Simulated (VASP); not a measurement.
# Si (P1) in VASP: further runs

Si is run at these levels: LDA; tasks: single point.

All numbers are computed with VASP 6.6.1; they aren't measurements. Logs are shortened: lines on timing, memory, paths and dates and some standing lists are left out, and cuts for length are marked.

### 1 The cell of the first run

The typed cell holds 8 atoms: a = 3.802 Å, b = 3.802 Å, c = 12.605 Å, α = 86.40°, β = 87.12°, γ = 60.00°.

### 2 Single point, LDA (the part above a cut slid along it)

Contents of INCAR:

```
SYSTEM = Si
PREC = Accurate
ENCUT = 520
EDIFF = 1E-6
ISMEAR = 0
SIGMA = 0.03
LREAL = .False.
LASPH = .True.
NELM = 80
ALGO = Normal
ISIF = 2
LWAVE = .False.
LCHARG = .True.
LELF = .True.
LVHAR = .True.
NBANDS = 26
```

Contents of KPOINTS:

```
Automatic mesh
0
Gamma
  10 10 3
  0 0 0
```

Contents of POSCAR:

```
Si
1.0
   -3.8016851185      0.0000000000      0.0000000000
   -1.9008425592     -3.2923558898      0.0000000000
   -0.6336141864     -0.5487259816     12.5773876662
Si
8
Direct
    0.2577901648      0.1822469962      0.9065180230
    0.2994568314      0.2655803295      0.4065180230
    0.6536234981      0.6405803295      0.1565180230
    0.6119568314      0.5572469962      0.6565180230
    0.3255431686      0.3177530038      0.0934819770
    0.2838765019      0.2344196705      0.5934819770
    0.6380431686      0.6094196705      0.3434819770
    0.5963765019      0.5260863372      0.8434819770
```

Potentials or basis: VASP PAW LDA potentials, release 64 (Si).

Command:

```
$ cat potpaw_LDA.64/Si/POTCAR > POTCAR
$ mpirun -np 1 vasp_std > vasp.out
```

OUTCAR:

```text
SYSTEM = Si
   PREC = Accurate
   ENCUT = 520
   EDIFF = 1E-6
   ISMEAR = 0
   LREAL = .False.
   LASPH = .True.
   NELM = 80
   ISIF = 2

 ion  position               nearest neighbor table
   1  0.258  0.182  0.907-   8 2.33   8 2.33   8 2.33   5 2.50
   2  0.299  0.266  0.407-   7 2.33   7 2.33   7 2.33   6 2.35
   3  0.654  0.641  0.157-   5 2.33   5 2.33   5 2.33   7 2.35
   4  0.612  0.557  0.657-   6 2.33   6 2.33   6 2.33   8 2.35
   5  0.326  0.318  0.093-   3 2.33   3 2.33   3 2.33   1 2.50
   6  0.284  0.234  0.593-   4 2.33   4 2.33   4 2.33   2 2.35
   7  0.638  0.609  0.343-   2 2.33   2 2.33   2 2.33   3 2.35
   8  0.596  0.526  0.843-   1 2.33   1 2.33   1 2.33   4 2.35

  LATTYP: Found a triclinic cell.
 ALAT       =     3.8016851185
 B/A-ratio  =     1.0000000000
 C/A-ratio  =     3.6392217270
 COS(alpha) =     0.0114493344
 COS(beta)  =     0.3663787022
 COS(gamma) =     0.5000000000

  Lattice vectors:

 A1 = (  -3.8016851185,   0.0000000000,   0.0000000000)
 A2 = (  -1.9008425593,   3.2923558898,   0.0000000000)
 A3 = (  -5.0689134913,  -2.7436299082, -12.5773876662)

Analysis of symmetry for initial positions (statically):
=====================================================================
 Subroutine PRICEL returns:
 Original cell was already a primitive cell.

 Routine SETGRP: Setting up the symmetry group for a
 triclinic supercell.

 Subroutine GETGRP returns: Found  1 space group operations
 (whereof  1 operations were pure point group operations)
 out of a pool of  2 trial point group operations.

The static configuration has the point symmetry C_1 .

Analysis of symmetry for dynamics (positions and initial velocities):
=====================================================================
 Subroutine PRICEL returns:
 Original cell was already a primitive cell.

 Routine SETGRP: Setting up the symmetry group for a
 triclinic supercell.

 Subroutine GETGRP returns: Found  1 space group operations
 (whereof  1 operations were pure point group operations)
 out of a pool of  2 trial point group operations.

The dynamic configuration has the point symmetry C_1 .

 Subroutine INISYM returns: Found  1 space group operations
 (whereof  1 operations are pure point group operations),
 and found     1 'primitive' translations

----------------------------------------------------------------------------------------

[... 109 lines left out ...]
   NFREE  =      0    steps in history (QN), initial steepest desc. (CG)
   ISIF   =      2    stress and relaxation
   ISYM   =      2    0-nonsym 1-usesym 2-fastsym
   POTIM  = 0.5000    time-step for ionic-motion
   TEBEG  =    0.0;   TEEND  =   0.0 temperature during run
   PSTRESS=    0.0 pullay stress
   NELECT =      32.0000    total number of electrons
   NUPDOWN=      -1.0000    fix difference up-down
   EMIN   =  10.00;   EMAX   =-10.00  energy-range for DOS
   EFERMI =   0.00;   METHOD = LEGACY
   ISMEAR =     0;   SIGMA  =   0.03  broadening in eV -4-tet -1-fermi 0-gaus
   EFERMI_NEDOS =   21; number of points for ismear=-14 and -15
   IALGO  =     38    algorithm
   IMIX   =      4    mixing-type and parameters
     AMIX     =   0.40;   BMIX     =  1.00
     AMIX_MAG =   1.60;   BMIX_MAG =  1.00
  volume/ion in A,a.u.               =      19.68       132.79
  Fermi-wavevector in a.u.,A,eV,Ry     =   0.962573  1.818999 12.606436  0.926547
  Thomas-Fermi vector in A             =   2.092044
   LORBIT       =      0    0 simple, 1 ext, 2 COOP (PROOUT), +10 PAW based schemes
   GGA     = CA    functional components
   LHFCALC =     F    Hartree Fock is set to
   AEXX    =    0.0000 exact exchange contribution
   IVDW    =     0    specifies the selected vdW correction
   LEPSILON=     F    determine dielectric tensor
   LRPA    =     F    only Hartree local field effects (RPA)
 non-spin polarized calculation
 Gauss-broadening in eV      SIGMA  =   0.03
  energy-cutoff  :      520.00
  volume of cell :      157.42
 maximum number of plane-waves:      4266
   NGX = 15   NGY = 15   NGZ = 47

 number of electron      31.9999999 magnetization

 Free energy of the ion-electron system (eV)
  ---------------------------------------------------
  ext. energy  EPLUGINS =         0.00000000
  ---------------------------------------------------
  free energy    TOTEN  =       -47.25780344 eV

  energy without entropy =      -47.25780298  energy(sigma->0) =      -47.25780321

 E-fermi :   6.2917     XC(G=0):  -9.6809

 val. band max:        6.2210744596   @ k =   0.0000   0.0000   0.0000
 cond. band min:       6.3663702965   @ k =   0.4000   0.4000   0.3333
 fundamental gap:      0.1452958369
 Fermi energy:         6.2917247839

 k-point     1 :       0.0000    0.0000    0.0000
  band No.  band energies     occupation
      1      -6.1264      2.00000
      2      -5.3439      2.00000
      3      -5.3112      2.00000
      4      -3.8117      2.00000
      5      -1.0645      2.00000
      6       1.8860      2.00000
[... 685 lines left out ...]
     25      10.6636      0.00000
     26      10.7051      0.00000

 [... further k-points ...]

------------------------ aborting loop because EDIFF is reached ----------------------------------------

  FORCE on cell =-STRESS in cart. coord.  units (eV):
  Direction    XX          YY          ZZ          XY          YZ          ZX
  --------------------------------------------------------------------------------------
  -------------------------------------------------------------------------------------
  Total       -0.3424809     -0.1685107     -1.0970976     -0.4968654      1.9798248      2.2778322
  in kB       -3.4855678     -1.7150019    -11.1656110     -5.0568019     20.1494862     23.1824290
  external PRESSURE =      -5.4553936 kB  Pullay stress =       0.0000000 kB

 VOLUME and BASIS-vectors are now :
 -----------------------------------------------------------------------------
  energy-cutoff  :      520.00
  volume of cell :      157.42
      direct lattice vectors                 reciprocal lattice vectors
    -3.801685119  0.000000000  0.000000000    -0.263041249  0.151866936 -0.006625647
    -1.900842559 -3.292355890  0.000000000     0.000000000 -0.303733871 -0.013251294
    -0.633614186 -0.548725982 12.577387666     0.000000000  0.000000000  0.079507766

 POSITION                                       TOTAL-FORCE (eV/Angst)
 -----------------------------------------------------------------------------------
     -1.90084     -1.09745     11.40163        -0.552524     -0.527963      0.645311
     -1.90084     -1.09745      5.11293        -0.008070     -0.008282     -0.000060
     -3.80169     -2.19490      1.96859        -0.128703     -0.078637     -0.017739
     -3.80169     -2.19490      8.25728        -0.125032     -0.090514     -0.040464
     -1.90084     -1.09745      1.17576         0.692736      0.551615     -0.636134
     -1.90084     -1.09745      7.46445         0.011688      0.009026      0.002147
     -3.80169     -2.19490      4.32011         0.078117      0.086006      0.030701
     -3.80169     -2.19490     10.60880         0.031789      0.058749      0.016239
 -----------------------------------------------------------------------------------
    total drift:                               -0.000050     -0.000002     -0.000011

  FREE ENERGIE OF THE ION-ELECTRON SYSTEM (eV)
  ---------------------------------------------------
  free  energy   TOTEN  =       -47.2578034356 eV

  energy  without entropy=      -47.2578029844  energy(sigma->0) =      -47.25780321
```

OSZICAR:

```text
N       E                     dE             d eps       ncg     rms          rms(c)
DAV:   1     0.647336052007E+02    0.64734E+02   -0.12117E+04  7904   0.102E+03
DAV:   2    -0.426637036480E+02   -0.10740E+03   -0.99575E+02  9956   0.151E+02
DAV:   3    -0.482385144491E+02   -0.55748E+01   -0.54851E+01 10454   0.316E+01
DAV:   4    -0.483377251162E+02   -0.99211E-01   -0.98922E-01 10094   0.528E+00
DAV:   5    -0.483398807489E+02   -0.21556E-02   -0.21540E-02 10250   0.744E-01    0.101E+01
DAV:   6    -0.475860489393E+02    0.75383E+00   -0.37249E-01  9216   0.238E+00    0.605E+00
DAV:   7    -0.472592782675E+02    0.32677E+00   -0.72576E-01  8766   0.323E+00    0.471E-01
DAV:   8    -0.472579466745E+02    0.13316E-02   -0.51318E-02  9610   0.107E+00    0.296E-01
DAV:   9    -0.472578225242E+02    0.12415E-03   -0.23858E-03 10108   0.237E-01    0.117E-01
DAV:  10    -0.472578056878E+02    0.16836E-04   -0.72605E-04  9296   0.113E-01    0.534E-02
DAV:  11    -0.472577996415E+02    0.60463E-05   -0.81138E-05  9912   0.464E-02    0.229E-02
DAV:  12    -0.472578034575E+02   -0.38159E-05   -0.76959E-06  9880   0.137E-02    0.736E-03
DAV:  13    -0.472578034356E+02    0.21848E-07   -0.83530E-07  5920   0.500E-03
   1 F= -.47257803E+02 E0= -.47257803E+02  d E =-.451242E-06
```

stdout:

```text
POSCAR found type information on POSCAR Si
 POSCAR found :  1 types and       8 ions
 scaLAPACK will be used
 LDA part: xc-table for (Slater(with rela. corr.)+CA(PZ))
 , standard interpolation
 POSCAR, INCAR and KPOINTS ok, starting setup
 FFT: planning ... GRIDC
 FFT: planning ... GRID_SOFT
 FFT: planning ... GRID
 WAVECAR not read
 entering main loop
```

Wall time 4 min (1 thread of AMD EPYC 9R45 (Zen 5), shared host); peak memory 0.46 GiB.

Results:

| Item | Value |
| --- | --- |
| Free energy | -47.2578 eV |
| Pressure | -0.5 GPa |
| Largest force | 1.090 eV/Å |
| Band gap on the k mesh | 0.15 eV (least direct gap 1.12 eV) |

Forces on the atoms (eV/Å):
```
Si  -0.553 -0.528  0.645
Si  -0.008 -0.008  0.000
Si  -0.129 -0.079 -0.018
Si  -0.125 -0.091 -0.040
Si   0.693  0.552 -0.636
Si   0.012  0.009  0.002
Si   0.078  0.086  0.031
Si   0.032  0.059  0.016
```

Stress tensor (GPa, compression positive):
```
-0.35 -0.51  2.32
-0.51 -0.17  2.01
 2.32  2.01 -1.12
```

Caveat: the cell differs from its parent crystal (the part above a cut slid along it); semilocal functionals underestimate gaps, and a narrow one can read as zero; forces of over 1 eV/Å act on the atoms, so gaps and moduli don't describe the material at rest.

### 3 Single point, LDA (the part above a cut slid along it)

Contents of INCAR:

```
SYSTEM = Si
  ALGO = Fast
  EDIFF = 1E-7
  ENCUT = 520
  GGA = CA
  ISIF = 2
  ISMEAR = 0
  LASPH = .TRUE.
  LCHARG = .FALSE.
  LREAL = .FALSE.
  LWAVE = .FALSE.
  NBANDS = 26
  NELM = 80
  PREC = Accurate
  SIGMA = 0.03
```

Contents of KPOINTS:

```
k-points
0
G
  10 10 3
  0 0 0
```

Contents of POSCAR:

```
Si
1.0
   -3.8016851185      0.0000000000      0.0000000000
   -1.9008425592     -3.2923558898      0.0000000000
   -1.1088248262     -1.3718149541     12.5773876662
Si
8
Direct
    0.2577901648     -0.0443825096      0.9065180230
    0.2994568314      0.1639508237      0.4065180230
    0.6536234981      0.6014508237      0.1565180230
    0.6119568314      0.3931174904      0.6565180230
    0.3255431686      0.2943825096      0.0934819770
    0.2838765019      0.0860491762      0.5934819770
    0.6380431686      0.5235491762      0.3434819770
    0.5963765019      0.3152158429      0.8434819770
```

Potentials or basis: VASP PAW LDA potentials, release 64 (Si).

Command:

```
$ cat potpaw_LDA.64/Si/POTCAR > POTCAR
$ mpirun -np 1 vasp_std > vasp.out
```

It took 13 min on 1 thread of Oxide Virtual Turin-like, shared host; peak memory 0.45 GiB.

Results (log left out):

```yaml
Free_energy: -46.2962 eV
Pressure: -0.9 GPa
Largest_force: 0.888 eV/Å
Band_gap_on_the_k_mesh: zero (bands 16 and 17 overlap by 0.67 eV)
```

Forces in eV/Å, atoms in the order of the input:
```
Si  -0.217 -0.395  0.682
Si   0.024 -0.003 -0.021
Si  -0.092  0.010  0.025
Si  -0.143  0.011 -0.178
Si   0.536  0.268 -0.655
Si   0.008 -0.016  0.034
Si  -0.075  0.096  0.114
Si  -0.040  0.030  0.000
```

Stress tensor (GPa, compression positive):
```
-0.95 -1.33  1.30
-1.33 -2.01  1.34
 1.30  1.34  0.27
```

Levels at points of the mesh, in eV from the Fermi level:
| k point | band 14 | band 15 | band 16 | band 17 | band 18 | band 19 |
| --- | --- | --- | --- | --- | --- | --- |
| (0.00, 0.00, 0.00) | 0.00 | 0.19 | 0.33 | 1.56 | 1.66 | 2.28 |
| (0.50, 0.00, 0.00) | -1.55 | -1.53 | -1.44 | 0.07 | 0.84 | 1.29 |
| (0.00, 0.50, 0.00) | -1.85 | -1.44 | -0.74 | -0.04 | 0.79 | 1.03 |
| (0.50, 0.50, 0.00) | -2.03 | -1.35 | -0.77 | 0.01 | 0.72 | 1.12 |

Caveat: the cell differs from its parent crystal (the part above a cut slid along it); semilocal functionals underestimate gaps, and a narrow one can read as zero.

### 4 Single point, LDA (the part above a cut slid along it)

Contents of INCAR:

```
SYSTEM = Si
PREC = Accurate
ENCUT = 520
EDIFF = 1E-7
ISMEAR = 0
SIGMA = 0.03
LREAL = .FALSE.
LASPH = .TRUE.
NELM = 100
ALGO = Fast
ISIF = 2
LWAVE = .FALSE.
LCHARG = .FALSE.
GGA = CA
NBANDS = 26
```

Contents of KPOINTS:

```
Automatic mesh
0
G
  10 10 3
  0 0 0
```

Contents of POSCAR:

```
Si
1.0
   -3.8016851185      0.0000000000      0.0000000000
   -1.9008425592     -3.2923558898      0.0000000000
   -0.7920177330     -0.8230889725     12.5773876662
Si
8
Direct
    0.2577901648      0.1067038276      0.9065180230
    0.2994568314      0.2317038276      0.4065180230
    0.6536234981      0.6275371609      0.1565180230
    0.6119568314      0.5025371609      0.6565180230
    0.3255431686      0.3099628391      0.0934819770
    0.2838765019      0.1849628391      0.5934819770
    0.6380431686      0.5807961724      0.3434819770
    0.5963765019      0.4557961724      0.8434819770
```

Command:

```
$ cat potpaw_LDA.64/Si/POTCAR > POTCAR
$ mpirun -np 1 vasp_std > vasp.out
```

Run time: 15 min. Hardware: 1 thread of Oxide Virtual Turin-like, shared host; peak memory 0.46 GiB.

Results (log left out):

```
Free energy            : -46.9430 eV
Pressure               : -0.8 GPa
Largest force          : 1.398 eV/Å
Band gap on the k mesh : zero (bands 16 and 17 overlap by 0.09 eV)
```

Forces in eV/Å, atoms in the order of the input:
```
Si  -0.632 -0.777  0.806
Si  -0.001 -0.008 -0.007
Si  -0.139 -0.078 -0.023
Si  -0.150 -0.107 -0.085
Si   0.855  0.776 -0.787
Si   0.008  0.009  0.011
Si   0.057  0.119  0.062
Si   0.003  0.067  0.025
```

Stress tensor (GPa, compression positive):
```
-0.58 -0.91  2.72
-0.91 -0.57  2.89
 2.72  2.89 -1.17
```

Levels at points of the mesh, in eV from the Fermi level:
| k point | band 13 | band 14 | band 15 | band 16 | band 17 | band 18 | band 19 | band 20 |
| --- | --- | --- | --- | --- | --- | --- | --- | --- |
| (0.00, 0.00, 0.00) | -0.65 | -0.29 | -0.05 | 0.05 | 1.23 | 1.64 | 1.95 | 2.09 |
| (0.50, 0.00, 0.00) | -2.49 | -2.16 | -2.00 | -1.54 | 0.28 | 0.49 | 0.93 | 1.51 |
| (0.00, 0.50, 0.00) | -2.56 | -2.28 | -1.85 | -1.39 | 0.29 | 0.43 | 0.83 | 1.29 |
| (0.50, 0.50, 0.00) | -2.47 | -2.38 | -1.74 | -1.39 | 0.20 | 0.37 | 0.88 | 1.21 |

Caveat: the cell differs from its parent crystal (the part above a cut slid along it); semilocal functionals underestimate gaps, and a narrow one can read as zero; forces of over 1 eV/Å act on the atoms, so gaps and moduli don't describe the material at rest.

(Continued in part 2 of 2.)

The gap in the log of VASP goes by the Fermi energy; the results here count the filled bands.